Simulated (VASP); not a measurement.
# AlGaAs2 (P-4m2) in VASP: a series of runs

The runs below take AlGaAs2 through single point, with PBE.

All numbers are computed with VASP 6.6.1; they aren't measurements. Logs are shortened: lines on timing, memory, paths and dates and some standing lists are left out, and cuts for length are marked.

**1. The cell of the first run**

The structure is tetragonal, space group P-4m2 (No. 115). The conventional cell has a = 4.058 Å, b = 4.058 Å, c = 5.733 Å, α = 90.00°, β = 90.00°, γ = 90.00°. Al (site symmetry -4m2) has 4 As at 2.48 Å within 3.3 Å. Ga (site symmetry -4m2) has 4 As at 2.49 Å within 3.3 Å. Within 3.3 Å of As (site symmetry 2mm) lie 2 Al at 2.48 Å and 2 Ga at 2.49 Å.

**2. Single point, PBE**

INCAR reads:

```
SYSTEM = AlGaAs2
ALGO     = Normal         ! electronic algorithm
EDIFF    = 1E-7           ! SCF threshold, eV
ENCUT    = 520            ! plane-wave cutoff, eV
GGA      = PE             ! functional
ISIF     = 2              ! what is computed and relaxed
ISMEAR   = 0              ! smearing method
LASPH    = .TRUE.         ! aspherical terms in the spheres
LCHARG   = .FALSE.        ! write CHGCAR
LREAL    = .FALSE.        ! projectors in reciprocal space
LWAVE    = .FALSE.        ! write WAVECAR
NBANDS   = 21             ! bands
NELM     = 100            ! most SCF steps
PREC     = Accurate       ! precision mode
SIGMA    = 0.1            ! smearing width, eV
```

KPOINTS reads:

```
k-points
0
G
  4 4 4
  0 0 0
```

POSCAR reads:

```
AlGaAs2
1.0
    4.0583972000      0.0000000000      0.0000000000
    0.0000000000      4.0583972000      0.0000000000
    0.0000000000      0.0000000000      5.7334923000
Al Ga As
1 1 2
Direct
    0.5000000000      0.5000000000      0.5000000000
    0.0000000000      0.0000000000      0.0000000000
    0.5000000000      0.0000000000      0.2517070000
    0.0000000000      0.5000000000      0.7482930000
```

Potentials or basis: VASP PAW PBE potentials, release 64 (Al, Ga_d, As).

Run with:

```sh
cat potpaw_PBE.64/Al/POTCAR potpaw_PBE.64/Ga_d/POTCAR potpaw_PBE.64/As/POTCAR > POTCAR
mpirun -np 1 vasp_std > vasp.out
```

OUTCAR:

```text
SYSTEM = AlGaAs2
   EDIFF = 1E-7
   ENCUT = 520
   GGA = PE
   ISIF = 2
   ISMEAR = 0
   LASPH = .TRUE.
   LREAL = .FALSE.
   NELM = 100
   PREC = Accurate

 ion  position               nearest neighbor table
   1  0.500  0.500  0.500-   3 2.48   4 2.48   3 2.48   4 2.48
   2  0.000  0.000  0.000-   3 2.49   4 2.49   4 2.49   3 2.49
   3  0.500  0.000  0.252-   1 2.48   1 2.48   2 2.49   2 2.49
   4  0.000  0.500  0.748-   1 2.48   1 2.48   2 2.49   2 2.49

  LATTYP: Found a simple tetragonal cell.
 ALAT       =     4.0583972000
 C/A-ratio  =     1.4127479439

  Lattice vectors:

 A1 = (   4.0583972000,   0.0000000000,   0.0000000000)
 A2 = (   0.0000000000,   4.0583972000,   0.0000000000)
 A3 = (   0.0000000000,   0.0000000000,   5.7334923000)

Analysis of symmetry for initial positions (statically):
=====================================================================
 Subroutine PRICEL returns:
 Original cell was already a primitive cell.

 Routine SETGRP: Setting up the symmetry group for a
 simple tetragonal supercell.

 Subroutine GETGRP returns: Found  8 space group operations
 (whereof  8 operations were pure point group operations)
 out of a pool of 16 trial point group operations.

The static configuration has the point symmetry D_2d.

Analysis of symmetry for dynamics (positions and initial velocities):
=====================================================================
 Subroutine PRICEL returns:
 Original cell was already a primitive cell.

 Routine SETGRP: Setting up the symmetry group for a
 simple tetragonal supercell.

 Subroutine GETGRP returns: Found  8 space group operations
 (whereof  8 operations were pure point group operations)
 out of a pool of 16 trial point group operations.

The dynamic configuration has the point symmetry D_2d.

 Subroutine INISYM returns: Found  8 space group operations
 (whereof  8 operations are pure point group operations),
 and found     1 'primitive' translations

----------------------------------------------------------------------------------------

                                     Primitive cell

  volume of cell :      94.4340

  direct lattice vectors                    reciprocal lattice vectors
     4.058397200  0.000000000  0.000000000     0.246402693  0.000000000  0.000000000
     0.000000000  4.058397200  0.000000000     0.000000000  0.246402693  0.000000000
     0.000000000  0.000000000  5.733492300     0.000000000  0.000000000  0.174413769

  length of vectors
     4.058397200  4.058397200  5.733492300     0.246402693  0.246402693  0.174413769

  position of ions in fractional coordinates (direct lattice)
     0.500000000  0.500000000  0.500000000
     0.000000000  0.000000000  0.000000000
     0.500000000  0.000000000  0.251707000
     0.000000000  0.500000000  0.748293000

  ion indices of the primitive-cell ions
   primitive index   ion index
                 1           1
                 2           2
                 3           3
                 4           4

----------------------------------------------------------------------------------------

 KPOINTS: k-points

Automatic generation of k-mesh.
 Grid dimensions read from file:
 generate k-points for:    4    4    4

 Generating k-lattice:

  Cartesian coordinates                     Fractional coordinates (reciprocal lattice)
     0.061600673  0.000000000  0.000000000     0.250000000  0.000000000  0.000000000
     0.000000000  0.061600673  0.000000000     0.000000000  0.250000000  0.000000000
     0.000000000  0.000000000  0.043603442     0.000000000  0.000000000  0.250000000

  Length of vectors
     0.061600673  0.061600673  0.043603442

  Shift w.r.t. Gamma in fractional coordinates (k-lattice)
     0.000000000  0.000000000  0.000000000

 Subroutine IBZKPT returns following result:
 ===========================================

 Found     18 irreducible k-points:

 Following reciprocal coordinates:
            Coordinates               Weight
  0.000000  0.000000  0.000000      1.000000
  0.250000  0.000000  0.000000      4.000000
  0.500000  0.000000  0.000000      2.000000
  0.250000  0.250000  0.000000      4.000000
  0.500000  0.250000  0.000000      4.000000
  0.500000  0.500000  0.000000      1.000000
[... 10 lines left out ...]
  0.500000  0.250000  0.500000      4.000000
  0.500000  0.500000  0.500000      1.000000
   k-points           NKPTS =     18   k-points in BZ     NKDIM =     18   number of bands    NBANDS=     21
   number of dos      NEDOS =    301   number of ions     NIONS =      4
   total plane-waves  NPLWV =  43200
   dimension x,y,z NGX =    30 NGY =   30 NGZ =   48
   dimension x,y,z NGXF=    60 NGYF=   60 NGZF=   96
   ions per type =               1   1   2
   NGX,Y,Z   is equivalent  to a cutoff of  12.29, 12.29, 13.92 a.u.
   NGXF,Y,Z  is equivalent  to a cutoff of  24.58, 24.58, 27.84 a.u.
 SYSTEM =  AlGaAs2
   PREC   = accura    normal or accurate (medium, high low for compatibility)
   ISTART =      0    job   : 0-new  1-cont  2-samecut
   ICHARG =      2    charge: 1-file 2-atom 10-const
   ISPIN  =      1    spin polarized calculation?
   LNONCOLLINEAR =      F non collinear calculations
   LSORBIT =      F    spin-orbit coupling
   LASPH  =      T    aspherical Exc in radial PAW
   ENCUT  =  520.0 eV  38.22 Ry    6.18 a.u.   7.55  7.55 10.66*2*pi/ulx,y,z
   NELM   =    100;   NELMIN=  2; NELMDL= -5     # of ELM steps
   EDIFF  = 0.1E-06   stopping-criterion for ELM
   LREAL  =      F    real-space projection
   EDIFFG = 0.1E-05   stopping-criterion for IOM
   NSW    =      0    number of steps for IOM
   IBRION =     -1    ionic relax: 0-MD 1-quasi-New 2-CG
   NFREE  =      0    steps in history (QN), initial steepest desc. (CG)
   ISIF   =      2    stress and relaxation
   ISYM   =      2    0-nonsym 1-usesym 2-fastsym
   POTIM  = 0.5000    time-step for ionic-motion
   TEBEG  =    0.0;   TEEND  =   0.0 temperature during run
   PSTRESS=    0.0 pullay stress
   NELECT =      26.0000    total number of electrons
   NUPDOWN=      -1.0000    fix difference up-down
   EMIN   =  10.00;   EMAX   =-10.00  energy-range for DOS
   EFERMI =   0.00;   METHOD = LEGACY
   ISMEAR =     0;   SIGMA  =   0.10  broadening in eV -4-tet -1-fermi 0-gaus
   EFERMI_NEDOS =   21; number of points for ismear=-14 and -15
   IALGO  =     38    algorithm
   IMIX   =      4    mixing-type and parameters
     AMIX     =   0.40;   BMIX     =  1.00
     AMIX_MAG =   1.60;   BMIX_MAG =  1.00
  volume/ion in A,a.u.               =      23.61       159.32
  Fermi-wavevector in a.u.,A,eV,Ry     =   1.065017  2.012590 15.432558  1.134261
  Thomas-Fermi vector in A             =   2.200555
   LORBIT       =      0    0 simple, 1 ext, 2 COOP (PROOUT), +10 PAW based schemes
   GGA     = PE    functional components
   LHFCALC =     F    Hartree Fock is set to
   AEXX    =    0.0000 exact exchange contribution
   IVDW    =     0    specifies the selected vdW correction
   LEPSILON=     F    determine dielectric tensor
   LRPA    =     F    only Hartree local field effects (RPA)
 non-spin polarized calculation
 Gauss-broadening in eV      SIGMA  =   0.10
  energy-cutoff  :      520.00
  volume of cell :       94.43
 maximum number of plane-waves:      2566
   NGX = 15   NGY = 15   NGZ = 21

 number of electron      26.0000023 magnetization

 Free energy of the ion-electron system (eV)
  ---------------------------------------------------
  ext. energy  EPLUGINS =         0.00000000
  ---------------------------------------------------
  free energy    TOTEN  =       -17.55208529 eV

  energy without entropy =      -17.55208529  energy(sigma->0) =      -17.55208529

 E-fermi :   3.9916     XC(G=0):  -9.1305

 val. band max:        3.5504364069   @ k =   0.0000   0.0000   0.0000
 cond. band min:       4.4077558587   @ k =   0.0000   0.0000   0.0000
 fundamental gap:      0.8573194518
 Fermi energy:         3.9915808665

 k-point     1 :       0.0000    0.0000    0.0000
  band No.  band energies     occupation
      1     -11.0615      2.00000
      2     -11.0007      2.00000
      3     -11.0007      2.00000
      4     -10.9663      2.00000
      5     -10.9434      2.00000
      6      -8.4811      2.00000
[... 13 lines left out ...]
     20      11.5530      0.00000
     21      12.8144      0.00000

 k-point     2 :       0.2500    0.0000    0.0000
  band No.  band energies     occupation
      1     -11.0539      2.00000
      2     -11.0159      2.00000
      3     -10.9999      2.00000
      4     -10.9619      2.00000
      5     -10.9473      2.00000
      6      -8.0705      2.00000
[... 13 lines left out ...]
     20      11.1135      0.00000
     21      11.4924      0.00000

 k-point     3 :       0.5000    0.0000    0.0000
  band No.  band energies     occupation
      1     -11.0522      2.00000
      2     -11.0249      2.00000
      3     -10.9991      2.00000
      4     -10.9569      2.00000
      5     -10.9512      2.00000
      6      -7.1743      2.00000
[... 13 lines left out ...]
     20       9.2990      0.00000
     21       9.6095      0.00000
[... 313 lines left out ...]
 k-point    17 :       0.5000    0.2500    0.5000
  band No.  band energies     occupation
      1     -11.0518      2.00000
      2     -11.0353      2.00000
      3     -10.9887      2.00000
      4     -10.9562      2.00000
      5     -10.9545      2.00000
      6      -6.7708      2.00000
[... 13 lines left out ...]
     20      11.0336      0.00000
     21      11.0684      0.00000

 k-point    18 :       0.5000    0.5000    0.5000
  band No.  band energies     occupation
      1     -11.0487      2.00000
      2     -11.0487      2.00000
      3     -10.9753      2.00000
      4     -10.9612      2.00000
      5     -10.9525      2.00000
      6      -6.3596      2.00000
[... 13 lines left out ...]
     20       9.2811      0.00000
     21       9.8456      0.00000

------------------------ aborting loop because EDIFF is reached ----------------------------------------

  FORCE on cell =-STRESS in cart. coord.  units (eV):
  Direction    XX          YY          ZZ          XY          YZ          ZX
  --------------------------------------------------------------------------------------
  -------------------------------------------------------------------------------------
  Total        0.3039764      0.3039764     -0.2318259      0.0000000      0.0000000     -0.0000000
  in kB        5.1572969      5.1572969     -3.9331831      0.0000000      0.0000000     -0.0000000
  external PRESSURE =       2.1271369 kB  Pullay stress =       0.0000000 kB

 VOLUME and BASIS-vectors are now :
 -----------------------------------------------------------------------------
  energy-cutoff  :      520.00
  volume of cell :       94.43
      direct lattice vectors                 reciprocal lattice vectors
     4.058397200  0.000000000  0.000000000     0.246402693  0.000000000  0.000000000
     0.000000000  4.058397200  0.000000000     0.000000000  0.246402693  0.000000000
     0.000000000  0.000000000  5.733492300     0.000000000  0.000000000  0.174413769

 POSITION                                       TOTAL-FORCE (eV/Angst)
 -----------------------------------------------------------------------------------
      2.02920      2.02920      2.86675         0.000000     -0.000000      0.000000
      0.00000      0.00000      0.00000         0.000000      0.000000      0.000000
      2.02920      0.00000      1.44316         0.000000      0.000000      0.009122
      0.00000      2.02920      4.29033         0.000000      0.000000     -0.009122
 -----------------------------------------------------------------------------------
    total drift:                                0.000000     -0.000000     -0.000000

  FREE ENERGIE OF THE ION-ELECTRON SYSTEM (eV)
  ---------------------------------------------------
  free  energy   TOTEN  =       -17.5520852905 eV

  energy  without entropy=      -17.5520852904  energy(sigma->0) =      -17.55208529
```

Wall time 62 s (1 thread of Intel Xeon Platinum 8259CL at 2.50GHz (Skylake/Cascade Lake), shared host); peak memory 0.2 GiB.

What came out:

```
Free energy            : -17.5521 eV
Pressure               : 0.2 GPa
Largest force          : 0.009 eV/Å
Band gap on the k mesh : 0.86 eV, direct
```

Forces on the atoms (eV/Å):
```
Al   0.000  0.000  0.000
Ga   0.000  0.000  0.000
As   0.000  0.000  0.009
As   0.000  0.000 -0.009
```

A k mesh can miss the band edges.

**3. Single point, PBE**

INCAR reads:

```
  PREC = Accurate
  ENCUT = 520
  EDIFF = 1E-6
  ISMEAR = 0
  SIGMA = 0.02
  LREAL = False
  LASPH = True
  NELM = 80
  ALGO = Normal
  ISIF = 2
  LWAVE = False
  LCHARG = False
  GGA = PE
  NBANDS = 21
```

KPOINTS reads:

```
regular mesh
0
Gamma
  8 8 6
```

POSCAR is that of step 2.

Potentials or basis: VASP PAW PBE potentials, release 64 (Al, Ga_d, As).

Run with:

```sh
cat potpaw_PBE.64/Al/POTCAR potpaw_PBE.64/Ga_d/POTCAR potpaw_PBE.64/As/POTCAR > POTCAR
mpirun -np 1 vasp_std > vasp.out
```

It took 2.7 min on 1 thread of Intel Xeon Platinum 8259CL at 2.50GHz (Skylake/Cascade Lake), shared host; peak memory 0.26 GiB.

Results (log left out):

* Free energy: -17.6490 eV
* Pressure: 0.2 GPa
* Largest force: 0.006 eV/Å
* Band gap on the k mesh: 0.86 eV, direct

Forces in eV/Å, atoms in the order of the input:
```
Al   0.000  0.000  0.000
Ga   0.000  0.000  0.000
As   0.000  0.000 -0.006
As   0.000  0.000  0.006
```

Levels at points of the mesh, in eV from the valence-band top:
```csv
k point,band 10,band 11,band 12,band 13,band 14,band 15,band 16,band 17
"(0.00, 0.00, 0.00)",-2.31,-0.04,0.00,0.00,0.86,1.58,2.11,3.97
"(0.50, 0.00, 0.00)",-2.97,-2.94,-1.05,-0.96,2.84,3.11,5.49,5.62
"(0.50, 0.50, 0.00)",-2.30,-2.30,-2.30,-2.29,1.49,1.52,1.52,2.47
"(0.00, 0.00, 0.50)",-1.53,-1.53,-1.34,-1.34,2.04,2.48,3.40,3.47
"(0.50, 0.00, 0.50)",-1.00,-0.97,-0.89,-0.87,0.97,1.92,4.47,4.49
"(0.50, 0.50, 0.50)",-3.25,-3.10,-2.91,-2.91,4.48,4.48,4.60,5.28
```

A k mesh can miss the band edges. A hybrid or GW would open this gap; PBE tends to underestimate it.
